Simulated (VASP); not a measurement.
**CsH: single point with r2SCAN**

The system is CsH.

```
CELL_PARAMETERS angstrom
0.00000 3.56372 3.56372
3.56372 0.00000 3.56372
3.56372 3.56372 0.00000
ATOMIC_POSITIONS crystal
Cs 0.00000 0.00000 0.00000
H 0.25000 0.25000 0.25000
```

This cell differs from its parent crystal: volume changed by +6%.

- Program: VASP 6.6.1
- Task: single point
- Functional: r2SCAN
- Potentials or basis: VASP PAW PBE potentials, release 64 (Cs_sv, H)
- Cutoff: 550 eV
- k mesh: 6 × 6 × 6
- Occupations: gaussian, width 0.01 eV
- Spin: no spin polarisation
- Dipole correction: no
- Further INCAR settings: ALGO = Normal; EDIFF = 1e-06; NBANDS = 12

```json
{"Pressure": "-0.3 GPa", "Band gap on the k mesh": "3.19 eV, indirect (least direct gap 3.21 eV)"}
```

Levels at points of the mesh, in eV from the valence-band top:
```csv
k point,band 3,band 4,band 5,band 6,band 7,band 8
"(0.00, 0.00, 0.00)",-8.14,-8.14,-0.95,4.39,5.53,5.53
"(0.50, 0.00, 0.00)",-8.18,-8.18,-0.24,3.83,5.44,5.44
"(0.50, 0.50, 0.00)",-8.25,-8.25,-0.02,3.19,4.59,7.87
```

Wall time 2.7 min on 1 thread of Intel Xeon 8259CL, on a shared host, peak memory 0.26 GiB.

Caveat: the PAW data sets were made with another functional, which shifts forces and pressure a little; spin-orbit coupling is left out, which moves the levels of the heavy elements. A k mesh can miss the band edges.
